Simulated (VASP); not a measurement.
# Cu3Sb (Pm-3m) in VASP: a series of runs, part 2 of 2

VASP 6.6.1. The steps go on from the part before.

## Step 3: Single point, LDA

This run uses another cell than the first one, of 13.90 Å³/atom.

INCAR

```
SYSTEM = Cu3Sb
PREC     = Accurate       ! precision mode
ENCUT    = 600            ! plane-wave cutoff, eV
EDIFF    = 1E-6           ! SCF threshold, eV
ISMEAR   = -1             ! smearing method
SIGMA    = 0.1            ! smearing width, eV
LREAL    = .FALSE.        ! projectors in reciprocal space
LASPH    = .TRUE.         ! aspherical terms in the spheres
NELM     = 120            ! most SCF steps
ALGO     = Normal         ! electronic algorithm
ISIF     = 2              ! what is computed and relaxed
LWAVE    = .FALSE.        ! write WAVECAR
LCHARG   = .FALSE.        ! write CHGCAR
NBANDS   = 27             ! bands
GGA_COMPAT= .FALSE.
```

KPOINTS

```
Automatic mesh
0
G
  7 7 7
  0 0 0
```

POSCAR

```
Cu3Sb
1.0
    3.8166527626      0.0000000000      0.0000000000
    0.0000000000      3.8166527626      0.0000000000
    0.0000000000      0.0000000000      3.8166527626
Sb Cu
1 3
Direct
    0.0000000000      0.0000000000      0.0000000000
    0.0000000000      0.5000000000      0.5000000000
    0.5000000000      0.0000000000      0.5000000000
    0.5000000000      0.5000000000      0.0000000000
```

Potentials or basis: VASP PAW LDA potentials, release 64 (Sb, Cu).

On the command line:

```
$ cat potpaw_LDA.64/Sb/POTCAR potpaw_LDA.64/Cu/POTCAR > POTCAR
$ mpirun -np 1 vasp_std > vasp.out
```

OUTCAR:

```text
SYSTEM = Cu3Sb
   PREC = Accurate
   ENCUT = 600
   EDIFF = 1E-6
   ISMEAR = -1
   LREAL = .FALSE.
   LASPH = .TRUE.
   NELM = 120
   ISIF = 2

 ion  position               nearest neighbor table
   1  0.000  0.000  0.000-   2 2.70   3 2.70   4 2.70   2 2.70   3 2.70   2 2.70   4 2.70   2 2.70
                             3 2.70   4 2.70   3 2.70   4 2.70
   2  0.000  0.500  0.500-   1 2.70   3 2.70   4 2.70   1 2.70   4 2.70   1 2.70   3 2.70   1 2.70
                             3 2.70   4 2.70   4 2.70   3 2.70
   3  0.500  0.000  0.500-   1 2.70   2 2.70   4 2.70   1 2.70   4 2.70   2 2.70   4 2.70   4 2.70
                             1 2.70   2 2.70   1 2.70   2 2.70
   4  0.500  0.500  0.000-   1 2.70   2 2.70   3 2.70   2 2.70   3 2.70   1 2.70   3 2.70   3 2.70
                             1 2.70   2 2.70   2 2.70   1 2.70

  LATTYP: Found a simple cubic cell.
 ALAT       =     3.8166527626

  Lattice vectors:

 A1 = (   3.8166527626,   0.0000000000,   0.0000000000)
 A2 = (   0.0000000000,   3.8166527626,   0.0000000000)
 A3 = (   0.0000000000,   0.0000000000,   3.8166527626)

Analysis of symmetry for initial positions (statically):
=====================================================================
 Subroutine PRICEL returns:
 Original cell was already a primitive cell.

 Routine SETGRP: Setting up the symmetry group for a
 simple cubic supercell.

 Subroutine GETGRP returns: Found 48 space group operations
 (whereof 48 operations were pure point group operations)
 out of a pool of 48 trial point group operations.

The static configuration has the point symmetry O_h .

Analysis of symmetry for dynamics (positions and initial velocities):
=====================================================================
 Subroutine PRICEL returns:
 Original cell was already a primitive cell.

 Routine SETGRP: Setting up the symmetry group for a
[... 120 lines left out ...]
   ISMEAR =    -1;   SIGMA  =   0.10  broadening in eV -4-tet -1-fermi 0-gaus
   EFERMI_NEDOS =   21; number of points for ismear=-14 and -15
   IALGO  =     38    algorithm
   IMIX   =      4    mixing-type and parameters
     AMIX     =   0.40;   BMIX     =  1.00
     AMIX_MAG =   1.60;   BMIX_MAG =  1.00
  volume/ion in A,a.u.               =      13.90        93.80
  Fermi-wavevector in a.u.,A,eV,Ry     =   1.442071  2.725119 28.294260  2.079569
  Thomas-Fermi vector in A             =   2.560632
   LORBIT       =      0    0 simple, 1 ext, 2 COOP (PROOUT), +10 PAW based schemes
   GGA     = CA    functional components
   LHFCALC =     F    Hartree Fock is set to
   AEXX    =    0.0000 exact exchange contribution
   IVDW    =     0    specifies the selected vdW correction
   LEPSILON=     F    determine dielectric tensor
   LRPA    =     F    only Hartree local field effects (RPA)
 non-spin polarized calculation
  energy-cutoff  :      600.00
  volume of cell :       55.60
 maximum number of plane-waves:      1870
   NGX = 15   NGY = 15   NGZ = 15

 number of electron      37.9999931 magnetization

 Free energy of the ion-electron system (eV)
  ---------------------------------------------------
  ext. energy  EPLUGINS =         0.00000000
  ---------------------------------------------------
  free energy    TOTEN  =       -18.60459681 eV

  energy without entropy =      -18.57214422  energy(sigma->0) =      -18.58837051

 E-fermi :   9.4658     XC(G=0): -12.5741

 val. band max:        9.3915148155   @ k =   0.2857   0.1429   0.0000
 cond. band min:       9.6763948572   @ k =   0.4286   0.2857   0.1429
 fundamental gap:      0.2848800417
 Fermi energy:         9.4658446562

 k-point     1 :       0.0000    0.0000    0.0000
  band No.  band energies     occupation
      1      -3.3985      2.00000
      2       4.2780      2.00000
      3       4.9354      2.00000
      4       4.9354      2.00000
      5       5.2311      2.00000
      6       5.2311      2.00000
[... 589 lines left out ...]
     26      22.2748      0.00000
     27      24.4976      0.00000

------------------------ aborting loop because EDIFF is reached ----------------------------------------

  FORCE on cell =-STRESS in cart. coord.  units (eV):
  Direction    XX          YY          ZZ          XY          YZ          ZX
  --------------------------------------------------------------------------------------
  -------------------------------------------------------------------------------------
  Total       -0.6291566     -0.6291566     -0.6291566      0.0000000     -0.0000000      0.0000000
  in kB      -18.1309849    -18.1309849    -18.1309849      0.0000000     -0.0000000      0.0000000
  external PRESSURE =     -18.1309849 kB  Pullay stress =       0.0000000 kB

 VOLUME and BASIS-vectors are now :
 -----------------------------------------------------------------------------
  energy-cutoff  :      600.00
  volume of cell :       55.60
      direct lattice vectors                 reciprocal lattice vectors
     3.816652763  0.000000000  0.000000000     0.262009688  0.000000000  0.000000000
     0.000000000  3.816652763  0.000000000     0.000000000  0.262009688  0.000000000
     0.000000000  0.000000000  3.816652763     0.000000000  0.000000000  0.262009688

 POSITION                                       TOTAL-FORCE (eV/Angst)
 -----------------------------------------------------------------------------------
      0.00000      0.00000      0.00000         0.000000      0.000000      0.000000
      0.00000      1.90833      1.90833         0.000000      0.000000      0.000000
      1.90833      0.00000      1.90833         0.000000      0.000000      0.000000
      1.90833      1.90833      0.00000         0.000000      0.000000      0.000000
 -----------------------------------------------------------------------------------
    total drift:                                0.000000      0.000000     -0.000000

  FREE ENERGIE OF THE ION-ELECTRON SYSTEM (eV)
  ---------------------------------------------------
  free  energy   TOTEN  =       -18.6045968080 eV

  energy  without entropy=      -18.5721442218  energy(sigma->0) =      -18.58837051
```

Run time: 32 s. Hardware: 1 thread of AMD EPYC (Zen 3), shared host; peak memory 0.14 GiB.

Results:

| Property | Result |
| --- | --- |
| Free energy | -18.6046 eV |
| Pressure | -1.8 GPa |
| Band gap on the k mesh | zero (bands 19 and 20 overlap by 2.46 eV) |

Caveat: spin-orbit coupling is left out, which moves the levels of the heavy elements.

The gap in the log of VASP goes by the Fermi energy; the results here count the filled bands.